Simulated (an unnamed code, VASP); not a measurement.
**Two plane-wave programs on Bi**

```
CELL_PARAMETERS angstrom
3.60814 0.00000 0.00000
-1.80407 3.12474 0.00000
0.00000 0.00000 12.20568
ATOMIC_POSITIONS crystal
Bi 0.00000 0.00000 0.00000
Bi 0.00000 0.00000 0.50000
Bi 0.33333 0.66667 0.25000
Bi 0.66667 0.33333 0.75000
```

Alike in both runs: functional BLYP; k mesh 10 × 10 × 3; occupations fermi-dirac, width 0.1 eV; no spin polarisation.

The unnamed code relaxed the structure, and its values are those at the end. VASP's run is a single point on that final structure, the one shown.

|  | VASP | unnamed code |
| --- | --- | --- |
| version | VASP 6.6.1 | unnamed code |
| potentials or method | VASP PAW PBE potentials, release 64 (Bi_d) | plane waves (420 eV) with PAW, scalar-relativistic |
| plane-wave cutoff (eV) | 500 | 420 |
| valence electrons in the cell | 60 | 60 |

```csv
,VASP,unnamed code,unnamed code less VASP
pressure (GPa),0.1,0.0,-0.08
```

VASP's potentials were made for PBE, not for BLYP. The functional is the same, so the differences come from potentials, cutoffs and numerics.

Spin-orbit coupling is off throughout.

Time and hardware:

- unnamed code: 20 s of wall time on 2 threads of an Arm Neoverse V1.

Each time is that of a single run on a host shared with other jobs, which can slow it. The unnamed code's time covers its whole relaxation, of 6 steps. The unnamed code was a development build. These times show the scale of the cost.
